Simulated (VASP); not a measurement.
Wanted: the native input for a VASP 6.6.1 run.

```yaml
Task: single point
Functional: PBE
Potentials_or_basis: VASP PAW PBE potentials, release 64 (Ga_d, N)
Cutoff: 600 eV
k_mesh: 8 × 8 × 6
Occupations: gaussian, width 0.02 eV
Spin: no spin polarisation
Dipole_correction: no
Further_INCAR_settings: ALGO = Normal; EDIFF = 1e-06; NBANDS = 26
```

The structure of GaN lies in POSCAR:

```
GaN
1.0
    3.2165054456      0.0000000000      0.0000000000
    0.0000000000      3.2165054456      0.0000000000
    0.0000000000      0.0000000000      4.5488256466
Ga N
2 2
Direct
    0.0000000000      0.0000000000      0.0000000000
    0.5000000000      0.5000000000      0.5000000000
    0.0000000000      0.5000000000      0.2500000000
    0.5000000000      1.0000000000      0.7500000000
```

One way to write it, as run:

INCAR

```
SYSTEM = GaN
PREC = Accurate ; ENCUT = 600
EDIFF = 1E-6 ; ISMEAR = 0
SIGMA = 0.02 ; LREAL = .FALSE.
LASPH = .TRUE. ; NELM = 120
ALGO = Normal ; ISIF = 2
LWAVE = .FALSE. ; LCHARG = .TRUE.
GGA = PE ; LELF = .TRUE.
LVHAR = .TRUE. ; NBANDS = 26
GGA_COMPAT = .FALSE.
```

KPOINTS

```
regular mesh
0
G
  8 8 6
  0 0 0
```

Potentials or basis: VASP PAW PBE potentials, release 64 (Ga_d, N).

Command:

```bash
$ cat potpaw_PBE.64/Ga_d/POTCAR potpaw_PBE.64/N/POTCAR > POTCAR
$ mpirun -np 1 vasp_std > vasp.out
```

Results of the run:

```
Pressure               : -0.1 GPa
Band gap on the k mesh : 1.54 eV
```

It took 84 s on 1 thread of Intel Xeon 8481C (shared host), peak memory 0.22 GiB.
